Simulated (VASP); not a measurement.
# CdS (P6_3/mmc) in VASP: notebook, part 2 of 2

VASP 6.6.1. The steps go on from the part before.

## Step 5: Single point, PBE

Contents of INCAR:

```
PREC = Accurate
ENCUT = 500
EDIFF = 1E-6
ISMEAR = 0
SIGMA = 0.01
LREAL = False
LASPH = True
NELM = 120
ALGO = Normal
ISIF = 2
LWAVE = False
LCHARG = False
GGA = PE
NBANDS = 26
GGA_COMPAT = False
```

Contents of KPOINTS:

```
Automatic mesh
0
Gamma
  3 3 2
```

Contents of POSCAR:

```
CdS
1.0
    4.4085295975      0.0000000000      0.0000000000
   -2.2042647988      3.8178986248      0.0000000000
    0.0000000000      0.0000000000      5.7481181164
Cd S
2 2
Direct
    0.3333333333      0.6666666667      0.2500000000
    0.6666666667      0.3333333333      0.7500000000
    0.6666666667      0.3333333333      0.2500000000
    0.3333333333      0.6666666667      0.7500000000
```

Potentials or basis: VASP PAW PBE potentials, release 64 (Cd, S).

The run is started by

```console
$ cat potpaw_PBE.64/Cd/POTCAR potpaw_PBE.64/S/POTCAR > POTCAR
$ mpirun -np 1 vasp_std > vasp.out
```

OUTCAR:

```text
PREC = Accurate
   ENCUT = 500
   EDIFF = 1E-6
   ISMEAR = 0
   LREAL = False
   LASPH = True
   NELM = 120
   ISIF = 2
   GGA = PE

 ion  position               nearest neighbor table
   1  0.333  0.667  0.250-   3 2.55   3 2.55   3 2.55   4 2.87   4 2.87
   2  0.667  0.333  0.750-   4 2.55   4 2.55   4 2.55   3 2.87   3 2.87
   3  0.667  0.333  0.250-   1 2.55   1 2.55   1 2.55   2 2.87   2 2.87
   4  0.333  0.667  0.750-   2 2.55   2 2.55   2 2.55   1 2.87   1 2.87

  LATTYP: Found a hexagonal cell.
 ALAT       =     4.4085295975
 C/A-ratio  =     1.3038628843

  Lattice vectors:

 A1 = (   4.4085295975,   0.0000000000,   0.0000000000)
 A2 = (  -2.2042647988,   3.8178986248,   0.0000000000)
 A3 = (   0.0000000000,   0.0000000000,   5.7481181164)

Analysis of symmetry for initial positions (statically):
=====================================================================
 Subroutine PRICEL returns:
 Original cell was already a primitive cell.

 Routine SETGRP: Setting up the symmetry group for a
 hexagonal supercell.

[... 150 lines left out ...]

  energy without entropy =      -11.79418944  energy(sigma->0) =      -11.79418944

 E-fermi :   1.6478     XC(G=0):  -9.2844

 val. band max:        1.5998069551   @ k =   0.3333   0.3333   0.5000
 cond. band min:       2.5649426687   @ k =   0.0000   0.0000   0.0000
 fundamental gap:      0.9651357136
 Fermi energy:         1.6477935495

 k-point     1 :       0.0000    0.0000    0.0000
  band No.  band energies     occupation
      1     -10.8190      2.00000
      2     -10.1232      2.00000
      3      -6.2301      2.00000
      4      -6.2301      2.00000
      5      -6.2174      2.00000
      6      -6.2174      2.00000
[... 163 lines left out ...]
     25       9.3747      0.00000
     26       9.3747      0.00000

------------------------ aborting loop because EDIFF is reached ----------------------------------------

  FORCE on cell =-STRESS in cart. coord.  units (eV):
  Direction    XX          YY          ZZ          XY          YZ          ZX
  --------------------------------------------------------------------------------------
  -------------------------------------------------------------------------------------
  Total        1.6244404      1.6244404      0.4979576     -0.0000000      0.0000000      0.0000000
  in kB       26.9011310     26.9011310      8.2462995     -0.0000000      0.0000000      0.0000000
  external PRESSURE =      20.6828538 kB  Pullay stress =       0.0000000 kB

 VOLUME and BASIS-vectors are now :
 -----------------------------------------------------------------------------
  energy-cutoff  :      500.00
  volume of cell :       96.75
      direct lattice vectors                 reciprocal lattice vectors
     4.408529598  0.000000000  0.000000000     0.226833001  0.130962094  0.000000000
    -2.204264799  3.817898625  0.000000000     0.000000000  0.261924189  0.000000000
     0.000000000  0.000000000  5.748118116     0.000000000  0.000000000  0.173969981

 POSITION                                       TOTAL-FORCE (eV/Angst)
 -----------------------------------------------------------------------------------
     -0.00000      2.54527      1.43703        -0.000000      0.000000      0.000000
      2.20426      1.27263      4.31109         0.000000     -0.000000      0.000000
      2.20426      1.27263      1.43703        -0.000000      0.000000      0.000000
     -0.00000      2.54527      4.31109         0.000000      0.000000      0.000000
 -----------------------------------------------------------------------------------
    total drift:                               -0.000000     -0.000000     -0.000000

  FREE ENERGIE OF THE ION-ELECTRON SYSTEM (eV)
  ---------------------------------------------------
  free  energy   TOTEN  =       -11.7941894359 eV

  energy  without entropy=      -11.7941894359  energy(sigma->0) =      -11.79418944
```

OSZICAR:

```text
N       E                     dE             d eps       ncg     rms          rms(c)
DAV:   1     0.252507432844E+03    0.25251E+03   -0.17497E+04   312   0.125E+03
DAV:   2     0.507224692982E+00   -0.25200E+03   -0.24075E+03   332   0.320E+02
DAV:   3    -0.128856897014E+02   -0.13393E+02   -0.13294E+02   374   0.757E+01
DAV:   4    -0.130233090332E+02   -0.13762E+00   -0.13751E+00   346   0.722E+00
DAV:   5    -0.130253439410E+02   -0.20349E-02   -0.20348E-02   372   0.900E-01    0.109E+01
DAV:   6    -0.118289000399E+02    0.11964E+01   -0.20943E+00   384   0.145E+01    0.891E+00
DAV:   7    -0.117964161305E+02    0.32484E-01   -0.84262E-01   340   0.476E+00    0.443E+00
DAV:   8    -0.117959271196E+02    0.48901E-03   -0.98268E-02   338   0.316E+00    0.579E-01
DAV:   9    -0.117937575061E+02    0.21696E-02   -0.19553E-02   348   0.166E+00    0.185E-01
DAV:  10    -0.117940039958E+02   -0.24649E-03   -0.17306E-03   332   0.391E-01    0.121E-01
DAV:  11    -0.117940856335E+02   -0.81638E-04   -0.19374E-04   348   0.863E-02    0.122E-01
DAV:  12    -0.117941707343E+02   -0.85101E-04   -0.11302E-04   316   0.502E-02    0.407E-02
DAV:  13    -0.117941887764E+02   -0.18042E-04   -0.32287E-05   328   0.432E-02    0.177E-02
DAV:  14    -0.117941894359E+02   -0.65950E-06   -0.22581E-06   292   0.146E-02
   1 F= -.11794189E+02 E0= -.11794189E+02  d E =-.125215E-12
```

Run time: 14 s. Hardware: 1 thread of AMD EPYC 7R43 (Zen 3), shared host; peak memory 0.16 GiB.

Results:

```yaml
Free_energy: -11.7942 eV
Pressure: 2.1 GPa
Band_gap_on_the_k_mesh: 0.97 eV (least direct gap 1.23 eV)
```

Levels at points of the mesh, in eV from the valence-band top:
| k point | band 14 | band 15 | band 16 | band 17 | band 18 | band 19 | band 20 | band 21 | band 22 | band 23 |
| --- | --- | --- | --- | --- | --- | --- | --- | --- | --- | --- |
| (0.00, 0.00, 0.00) | -1.23 | -1.23 | -0.35 | -0.27 | -0.27 | 0.97 | 1.07 | 5.65 | 5.65 | 7.10 |
| (0.00, 0.00, 0.50) | -2.20 | -0.72 | -0.72 | -0.72 | -0.72 | 2.87 | 2.87 | 5.78 | 5.78 | 5.78 |

Caveat: the k points lie up to 0.55 Å⁻¹ apart; an odd mesh through Γ misses points on the zone boundary, where band edges can lie.

## Step 6: Overview

| level | potentials or basis | gap on the mesh (eV) | pressure (GPa) |
| --- | --- | --- | --- |
| LDA | VASP PAW LDA potentials, release 64 (Cd, S) | 0.71 | -3.2 |
| PBE | VASP PAW PBE potentials, release 64 (Cd, S) | 0.97 | 2.1 |
| PBEsol | VASP PAW PBE potentials, release 64 (Cd, S) | 0.85 | -1.1 |

Alike in all rows: task single point; no spin polarisation; cell as given; k mesh 3 × 3 × 2; cutoff (eV) 500; smearing gaussian 0.01 eV.

Caveats: all runs use coarse meshes; an odd mesh through Γ misses points on the zone boundary, where band edges can lie; the PAW data sets were made with another functional, which shifts forces and pressure a little (at least some runs).

Total energies depend on the potentials used, so only differences within one code and one set of settings carry meaning.
